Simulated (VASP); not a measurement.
# MnS (Fm-3m) in VASP: notebook, part 2 of 2

VASP 6.6.1.

## (6) Relaxation of cell and atoms, PBE+D3(BJ), collinear spin, ferromagnetic start

Input file INCAR:

```
PREC = Accurate
ENCUT = 600
EDIFF = 1E-6
ISMEAR = -1
SIGMA = 0.05
LREAL = False
LASPH = True
NELM = 150
ALGO = Normal
ISIF = 3
LWAVE = False
LCHARG = False
ISPIN = 2
MAGMOM = 4 0
LORBIT = 11
LMAXMIX = 4
GGA = PE
IVDW = 12
IBRION = 2
NSW = 60
EDIFFG = -0.01
```

Input file KPOINTS:

```
Automatic mesh
0
Gamma
  9 9 9
```

Input file POSCAR:

```
MnS
1.0
    0.0000000000      2.6045000000      2.6045000000
    2.6045000000      0.0000000000      2.6045000000
    2.6045000000      2.6045000000      0.0000000000
Mn S
1 1
Direct
    0.0000000000      0.0000000000      0.0000000000
    0.5000000000      0.5000000000      0.5000000000
```

Potentials or basis: VASP PAW PBE potentials, release 64 (Mn_pv, S).

Started as:

```
> cat potpaw_PBE.64/Mn_pv/POTCAR potpaw_PBE.64/S/POTCAR > POTCAR
> mpirun -np 1 vasp_std > vasp.out
```

OUTCAR:

```text
PREC = Accurate
   ENCUT = 600
   EDIFF = 1E-6
   ISMEAR = -1
   LREAL = False
   LASPH = True
   NELM = 150
   ISIF = 3
   ISPIN = 2
   LORBIT = 11
   GGA = PE
   IVDW = 12
   IBRION = 2
   NSW = 60
   EDIFFG = -0.01
 IVDW          = 12

 ion  position               nearest neighbor table
   1  0.000  0.000  0.000-   2 2.60   2 2.60   2 2.60   2 2.60   2 2.60   2 2.60
   2  0.500  0.500  0.500-   1 2.60   1 2.60   1 2.60   1 2.60   1 2.60   1 2.60

  LATTYP: Found a face centered cubic cell.
 ALAT       =     5.2090000000

  Lattice vectors:

 A1 = (   0.0000000000,   2.6045000000,   2.6045000000)
 A2 = (   2.6045000000,   0.0000000000,   2.6045000000)
 A3 = (   2.6045000000,   2.6045000000,   0.0000000000)

Analysis of symmetry for initial positions (statically):
=====================================================================
 Subroutine PRICEL returns:
 Original cell was already a primitive cell.

 Routine SETGRP: Setting up the symmetry group for a
 face centered cubic supercell.

 Subroutine GETGRP returns: Found 48 space group operations
 (whereof 48 operations were pure point group operations)
 out of a pool of 48 trial point group operations.

The static configuration has the point symmetry O_h .

Analysis of symmetry for dynamics (positions and initial velocities):
=====================================================================
 Subroutine PRICEL returns:
 Original cell was already a primitive cell.

 Routine SETGRP: Setting up the symmetry group for a
 face centered cubic supercell.

 Subroutine GETGRP returns: Found 48 space group operations
 (whereof 48 operations were pure point group operations)
 out of a pool of 48 trial point group operations.

The dynamic configuration has the point symmetry O_h .

Analysis of structural, dynamic, and magnetic symmetry:
=====================================================================
 Subroutine PRICEL returns:
 Original cell was already a primitive cell.

 Routine SETGRP: Setting up the symmetry group for a
 face centered cubic supercell.

 Subroutine GETGRP returns: Found 48 space group operations
 (whereof 48 operations were pure point group operations)
 out of a pool of 48 trial point group operations.

The overall configuration has the point symmetry O_h .

 Subroutine INISYM returns: Found 48 space group operations
 (whereof 48 operations are pure point group operations),
 and found     1 'primitive' translations

----------------------------------------------------------------------------------------

                                     Primitive cell

  volume of cell :      35.3348

  direct lattice vectors                    reciprocal lattice vectors
     0.000000000  2.604500000  2.604500000    -0.191975427  0.191975427  0.191975427
     2.604500000  0.000000000  2.604500000     0.191975427 -0.191975427  0.191975427
     2.604500000  2.604500000  0.000000000     0.191975427  0.191975427 -0.191975427

  length of vectors
     3.683319223  3.683319223  3.683319223     0.332511194  0.332511194  0.332511194

  position of ions in fractional coordinates (direct lattice)
     0.000000000  0.000000000  0.000000000
     0.500000000  0.500000000  0.500000000

  ion indices of the primitive-cell ions
   primitive index   ion index
                 1           1
                 2           2

----------------------------------------------------------------------------------------

 KPOINTS: Automatic mesh
[... 74 lines left out ...]
   ISIF   =      3    stress and relaxation
   ISYM   =      2    0-nonsym 1-usesym 2-fastsym
   POTIM  = 0.5000    time-step for ionic-motion
   TEBEG  =    0.0;   TEEND  =   0.0 temperature during run
   PSTRESS=    0.0 pullay stress
   NELECT =      19.0000    total number of electrons
   NUPDOWN=      -1.0000    fix difference up-down
   EMIN   =  10.00;   EMAX   =-10.00  energy-range for DOS
   EFERMI =   0.00;   METHOD = LEGACY
   ISMEAR =    -1;   SIGMA  =   0.05  broadening in eV -4-tet -1-fermi 0-gaus
   EFERMI_NEDOS =   21; number of points for ismear=-14 and -15
   IALGO  =     38    algorithm
   IMIX   =      4    mixing-type and parameters
     AMIX     =   0.40;   BMIX     =  1.00
     AMIX_MAG =   1.60;   BMIX_MAG =  1.00
  volume/ion in A,a.u.               =      17.67       119.23
  Fermi-wavevector in a.u.,A,eV,Ry     =   1.331246  2.515690 24.112464  1.772216
  Thomas-Fermi vector in A             =   2.460272
   LORBIT       =     11    0 simple, 1 ext, 2 COOP (PROOUT), +10 PAW based schemes
   GGA     = PE    functional components
   LHFCALC =     F    Hartree Fock is set to
   AEXX    =    0.0000 exact exchange contribution
   IVDW    =    12    specifies the selected vdW correction
   LEPSILON=     F    determine dielectric tensor
   LRPA    =     F    only Hartree local field effects (RPA)
 conjugate gradient relaxation of ions
 spin polarized calculation
  energy-cutoff  :      600.00
  volume of cell :       35.33
 maximum number of plane-waves:      1243
 NGX is ok and might be reduce to    30

--------------------------------------- Ionic step        1  -------------------------------------------

 number of electron      19.0000008 magnetization       4.7142919

 Free energy of the ion-electron system (eV)
  ---------------------------------------------------
  ext. energy  EPLUGINS =         0.00000000
  ---------------------------------------------------
  free energy    TOTEN  =       -14.06995002 eV

  energy without entropy =      -14.06338044  energy(sigma->0) =      -14.06666523

------------------------ aborting loop because EDIFF is reached ----------------------------------------

 Edisp (eV)   -0.81707

 E8    (eV) :    -0.3373
[... 105 lines left out ...]
  FREE ENERGIE OF THE ION-ELECTRON SYSTEM (eV)
  ---------------------------------------------------
  free  energy   TOTEN  =       -14.7705035475 eV

  energy  without entropy=      -14.7581867932  energy(sigma->0) =      -14.76434517

[... ionic steps 4 to 7 ...]

--------------------------------------- Ionic step        8  -------------------------------------------

 number of electron      18.9999990 magnetization       4.3792590

------------------------ aborting loop because EDIFF is reached ----------------------------------------
[... 75 lines left out ...]
--------------------------------------- Ionic step       10  -------------------------------------------

 number of electron      18.9999991 magnetization       4.3525391

 Free energy of the ion-electron system (eV)
  ---------------------------------------------------
  ext. energy  EPLUGINS =         0.00000000
  ---------------------------------------------------
  free energy    TOTEN  =       -14.07141140 eV

  energy without entropy =      -14.06061016  energy(sigma->0) =      -14.06601078

 E-fermi :   7.9437     XC(G=0): -11.2091

 val. band max:        7.9430989301   @ k =   0.3333   0.1111   0.0000
 cond. band min:       7.9806542644   @ k =  -0.3333   0.4444   0.1111
 fundamental gap:      0.0375553344
 Fermi energy:         7.9437253363

 spin component 1

 k-point     1 :       0.0000    0.0000    0.0000
  band No.  band energies     occupation
      1     -42.6011      1.00000
      2     -42.6011      1.00000
      3     -42.6011      1.00000
      4      -7.4606      1.00000
      5       4.5250      1.00000
      6       4.5250      1.00000
      7       4.5250      1.00000
      8       4.6348      1.00000
      9       4.6348      1.00000
     10       5.9035      1.00000
     11       5.9035      1.00000
     12       5.9035      1.00000
     13      10.5345      0.00000
     14      16.7787      0.00000
[... 403 lines left out ...]
      4      -5.7578      1.00000
      5       1.3270      1.00000
      6       3.8483      1.00000
      7       4.0590      1.00000
      8       4.0590      1.00000
      9       4.9479      1.00000
     10       5.4430      1.00000
     11       5.4430      1.00000
     12       6.1253      1.00000
     13       9.1798      0.00000
     14      13.6156      0.00000
     15      18.8293      0.00000

 [... further k-points ...]

 spin component 2

 k-point     1 :       0.0000    0.0000    0.0000
  band No.  band energies     occupation
      1     -38.3740      1.00000
      2     -38.3740      1.00000
      3     -38.3740      1.00000
      4      -7.1876      1.00000
      5       6.0954      1.00000
      6       6.0954      1.00000
      7       6.0954      1.00000
      8       7.8818      0.77532
      9       7.8818      0.77531
     10       7.8818      0.77531
     11       7.9835      0.31120
     12       7.9835      0.31120
     13      11.4358      0.00000
     14      17.8043      0.00000
[... 448 lines left out ...]
  FREE ENERGIE OF THE ION-ELECTRON SYSTEM (eV)
  ---------------------------------------------------
  free  energy   TOTEN  =       -14.9847940856 eV

  energy  without entropy=      -14.9739928439  energy(sigma->0) =      -14.97939346

 reached required accuracy - stopping structural energy minimisation

 total charge

# of ion       s       p       d       tot
------------------------------------------
    1        0.235   6.198   4.991  11.424
    2        1.328   2.418   0.000   3.746
--------------------------------------------------
tot          1.563   8.615   4.991  15.169

 magnetization (x)

# of ion       s       p       d       tot
------------------------------------------
    1        0.053   0.043   3.894   3.990
    2        0.027   0.050   0.000   0.076
--------------------------------------------------
tot          0.080   0.093   3.894   4.066
```

OSZICAR:

```text
N       E                     dE             d eps       ncg     rms          rms(c)
DAV:   1     0.154210335217E+03    0.15421E+03   -0.11627E+04  2100   0.146E+03
DAV:   2    -0.822361630684E+01   -0.16243E+03   -0.15531E+03  2352   0.360E+02
[... 99 lines left out ...]
       N       E                     dE             d eps       ncg     rms          rms(c)
DAV:   1    -0.140726341310E+02   -0.62537E-04   -0.18878E-02  2100   0.207E+00    0.351E-01
DAV:   2    -0.140715703777E+02    0.10638E-02   -0.51213E-03  2100   0.121E+00    0.305E-01
DAV:   3    -0.140714388037E+02    0.13157E-03   -0.31219E-04  2136   0.295E-01    0.737E-02
DAV:   4    -0.140714154603E+02    0.23343E-04   -0.11068E-04  2254   0.660E-02    0.438E-02
DAV:   5    -0.140714117922E+02    0.36681E-05   -0.17659E-05  2240   0.545E-02    0.267E-02
DAV:   6    -0.140714114028E+02    0.38945E-06   -0.23141E-06  2181   0.148E-02
  10 F= -.14984794E+02 E0= -.14979393E+02  d E =-.443327E-03  mag=     4.3525
```

Wall time 6.9 min (1 thread of Oxide Virtual Turin-like, shared host); peak memory 0.19 GiB.

Results:

```
Free energy                                           : -14.9848 eV
Relaxed volume                                        : 15.82 Å³/atom
Relaxed cell                                          : a = 3.550 Å, b = 3.550 Å, c = 3.550 Å, α = 60.00°, β = 60.00°, γ = 60.00°
Space group after relaxing (to 0.1 Å)                 : Fm-3m (No. 225)
Energy gained by relaxing                             : 48.9 meV/atom
Ionic steps                                           : 10
Pressure after relaxing                               : -0.1 GPa
Net moment                                            : 4.35 μB per cell
Site moments                                          : Mn +3.99; S +0.08 μB
Valence electrons inside the program's atomic spheres : Mn 11.42; S 3.75
Dispersion energy per atom                            : -0.457 eV
```

Step by step:
| step | energy change (eV) | largest force (eV/Å) | pressure (GPa) | volume (Å³) |
| --- | --- | --- | --- | --- |
| 1 | 0.0000 | 0.0000 | -6.66 | 35.33 |
| 2 | -0.0974 | 0.0000 | -1.33 | 31.71 |
| 3 | 0.1165 | 0.0000 | 107.21 | 31.12 |
| 4 | -0.0978 | 0.0000 | -0.21 | 31.64 |
| 5 | -0.0973 | 0.0000 | 2.67 | 31.57 |
| 6 | -0.0793 | 0.0000 | -3.43 | 32.79 |
| 7 | -0.0924 | 0.0000 | -2.49 | 32.09 |
| 8 | -0.0960 | 0.0000 | -2.15 | 31.83 |
| 9 | -0.0975 | 0.0000 | -1.31 | 31.70 |
| 10 | -0.0978 | 0.0000 | -0.05 | 31.63 |

Final structure:
```
Mn S
1.0
     0.00000    2.51020    2.51020
     2.51020    0.00000    2.51020
     2.51020    2.51020    0.00000
Mn S
1 1
Direct
  0.00000 0.00000 0.00000
  0.50000 0.50000 0.50000
```

Levels at points of the mesh, in eV from the Fermi level:
Spin up:
```
           k point  band 9  band 10  band 11  band 12  band 13  band 14  band 15
(0.00, 0.00, 0.00)   -3.31    -2.04    -2.04    -2.04     2.59     8.83     8.83
```
Spin down:
| k point | band 4 | band 5 | band 6 | band 7 | band 8 | band 9 | band 10 | band 11 |
| --- | --- | --- | --- | --- | --- | --- | --- | --- |
| (0.00, 0.00, 0.00) | -15.13 | -1.85 | -1.85 | -1.85 | -0.06 | -0.06 | -0.06 | 0.04 |

Caveat: a cell with one magnetic atom can't hold antiferromagnetic order, which such compounds often take; semilocal functionals often make such compounds metallic where correlation or magnetic order opens a gap, which also shifts bond lengths. With open d or f shells a metallic result of PBE can be an artefact of self-interaction; +U or a hybrid may open a gap.

## (7) The runs side by side

```tsv
task	level	cell	cutoff (eV)	smearing	gap on the mesh (eV)	pressure (GPa)	moment (μB)
single point	PBE	as given	520	gaussian 0.024 eV	none	-2.8	4.72
single point	PBE	as given	520	gaussian 0.025 eV	none	-2.9	4.72
single point	PBE	as given	520	gaussian 0.026 eV	none	-2.9	4.72
single point	PBE	as given	520	gaussian 0.028 eV	none	-2.9	4.72
relaxation of cell and atoms	PBE+D3(BJ)	relaxed	600	fermi-dirac 0.05 eV	none	-0.1	4.35
```

Alike in all rows: potentials or basis VASP PAW PBE potentials, release 64 (Mn_pv, S); spin collinear, ferromagnetic start; k mesh 9 × 9 × 9.

Caveats: a cell with one magnetic atom can't hold antiferromagnetic order, which such compounds often take; semilocal functionals often make such compounds metallic where correlation or magnetic order opens a gap, which also shifts bond lengths.

Total energies depend on the potentials used, so only differences within one code and one set of settings carry meaning.

The gap in the log of VASP goes by the Fermi energy; the results here count the filled bands.